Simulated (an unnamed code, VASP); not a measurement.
## One calculation of Ge3P4, two programs

```
Ge P
1.0
     4.30130    0.00000    0.00000
     0.00000    4.30130    0.00000
     0.00000    0.00000    7.65500
Ge P
3 4
Cartesian
  0.0000 2.1507 0.0000
  2.1507 0.0000 0.0000
  0.0000 0.0000 3.8275
  0.0000 2.1507 3.8275
  2.1507 0.0000 3.8275
  2.1507 2.1507 0.0000
  2.1507 2.1507 3.8275
```

Alike in both runs: task relaxation of cell and atoms; functional PBE; k mesh 4 × 4 × 2; occupations gaussian, width 0.1 eV; no spin polarisation.

```csv
,VASP,unnamed code
version,VASP 6.6.1,unnamed code
potentials or method,"VASP PAW PBE potentials, release 64 (Ge_d, P)","scalar-relativistic, plane waves, PAW"
plane-wave cutoff (eV),600,420
valence electrons in the cell,62,62
```

|  | VASP | unnamed code | unnamed code less VASP |
| --- | --- | --- | --- |
| gap on the k mesh at the Fermi level, each at its own relaxed structure (eV) | none | none | - |
| relaxed volume (Å³/atom) | 18.25 | 18.32 | +0.070 |
| relaxed length of the cell vector where the two differ most in proportion (Å) | 5.115 | 5.123 | +0.0083 |

A gap of «none» marks a metal or a gap that the smearing closes.

The k mesh is coarse, so the values compare programs but aren't converged.

Run times:

|  | VASP | unnamed code |
| --- | --- | --- |
| wall time | not given | 50 s |
| run on | 1 core | 1 thread |
| processor | Intel Xeon 6975P-C (Granite Rapids) | Intel Xeon at 2.6 GHz (Ice Lake) |
| launch command | `mpirun -np 1 vasp_std > vasp.out` | `dft run input.yaml --threads 1 --pin off --max-ram 2048MiB --backend cpu --events-out ev --progress --plain --runs-dir out` |

Each run was timed once on a shared host, so it is rough. The unnamed code's time covers its whole relaxation, of 14 steps. The unnamed code was a development build.
